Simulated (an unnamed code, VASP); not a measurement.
# One calculation of AlN, two programs

```xyz
8
Lattice="-1.6378 2.8368 0.0000 0.0000 0.0000 4.1006 4.9135 2.8368 0.0000" Properties=species:S:1:pos:R:3 pbc="T T T"
Al    0.6200    2.0152    3.0755
Al    1.6378    4.7280    3.0755
Al    1.6378    0.9456    1.0252
Al    3.2757    3.7824    1.0252
N     0.0000    1.8912    1.0252
N     1.6378    4.7280    1.0252
N     1.6378    0.9456    3.0755
N     3.2757    3.7824    3.0755
```

Alike in both runs: task single point; functional LDA; k mesh 8 × 6 × 4; occupations gaussian, width 0.05 eV; no spin polarisation.

```csv
,VASP,unnamed code
version,VASP 6.6.1,unnamed code
potentials or method,"VASP PAW LDA potentials, release 64 (Al, N), cutoff 520 eV","scalar-relativistic, plane waves, PAW"
valence electrons in the cell,32,32
```

VASP gave:

| Quantity | Value |
| --- | --- |
| gap on the k mesh at the Fermi level (eV) | 2.43 |
| least direct gap on the mesh (eV) | 2.43 |
| pressure (GPa) | 15.7 |
| traceless stress, the component that is largest in VASP (GPa) | -25.88 |
| rms of the force components (eV/Å) | 4.611 |

Task: Estimate the unnamed code's values.

Result: gap on the k mesh at the Fermi level (eV): 2.43; least direct gap on the mesh (eV): 2.43; pressure (GPa): 14.8; traceless stress, the component that is largest in VASP (GPa): -25.25; rms of the force components (eV/Å): 4.540.

LDA's correlation is that of Perdew and Zunger in VASP and of Perdew and Wang (1992) in the unnamed code. Atom by atom the forces differ by 0.073 eV/Å (rms over components).

Cost of the runs:

|  | VASP | unnamed code |
| --- | --- | --- |
| wall time | not given | 12 s |
| run on | 1 core | 2 threads |
| processor | Intel Xeon 6975P-C (Granite Rapids) | Arm Neoverse N1 |
| launch command | `mpirun -np 1 vasp_std > vasp.out` | `dft run input.yaml --threads 2 --pin off --max-ram 4096MiB --backend cpu --events-out ev --progress --plain --runs-dir out` |

Each time is that of a single run on a host shared with other jobs, which can slow it. A time includes anything else that the run computed. The unnamed code was a development build. These times show the scale of the cost.
